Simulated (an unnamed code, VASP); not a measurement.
Two plane-wave programs on Ti

```xyz
6
Lattice="-2.0005 -2.0005 0.0000 2.0005 -2.0005 0.0000 -0.3334 -0.3334 13.0032" Properties=species:S:1:pos:R:3 pbc="T T T"
Ti    0.0000    0.0000   11.0027
Ti    0.0000   -2.0005    1.0001
Ti    0.0000    0.0000    3.0006
Ti    0.0000   -2.0005    5.0011
Ti    0.0000    0.0000    7.0017
Ti    0.0000   -2.0005    9.0022
```

Alike in both runs: task single point; functional LDA; k mesh 15 × 15 × 4; occupations gaussian, width 0.15 eV; no spin polarisation.

```csv
,VASP,unnamed code
version,VASP 6.6.1,unnamed code
potentials or method,"VASP PAW LDA potentials, release 64 (Ti_sv)","scalar-relativistic, plane waves, PAW"
plane-wave cutoff (eV),550,520
valence electrons in the cell,72,72
```

VASP gave:

- gap on the k mesh at the Fermi level (eV): none
- pressure (GPa): -5.1
- traceless stress, the component that is largest in VASP (GPa): -0.38
- rms of the force components (eV/Å): 0.185

Which values does the unnamed code return?

gap on the k mesh at the Fermi level (eV): none; pressure (GPa): -5.0; traceless stress, the component that is largest in VASP (GPa): -0.38; rms of the force components (eV/Å): 0.188.

The unnamed code warns that its potentials were made for another functional, while VASP's fit it. LDA's correlation is that of Perdew and Zunger in VASP and of Perdew and Wang (1992) in the unnamed code. Atom by atom the forces differ by 0.004 eV/Å (rms over components). A gap of «none» marks a metal or a gap that the smearing closes.

Cost of the runs:

|  | VASP | unnamed code |
| --- | --- | --- |
| wall time | not given | 59 s |
| run on | 4 cores (one MPI rank each) | 2 threads |
| processor | AMD EPYC 9R45 (Zen 5) | Arm Neoverse V1 |
| launch command | `mpirun -np 4 vasp_std > vasp.out` | `dft run input.yaml --threads 2 --pin off --max-ram 4096MiB --backend cpu --events-out ev --progress --plain --runs-dir out` |

Each time is that of a single run on a host shared with other jobs, which can slow it. A run may also have computed things that aren't shown. The unnamed code was a development build.
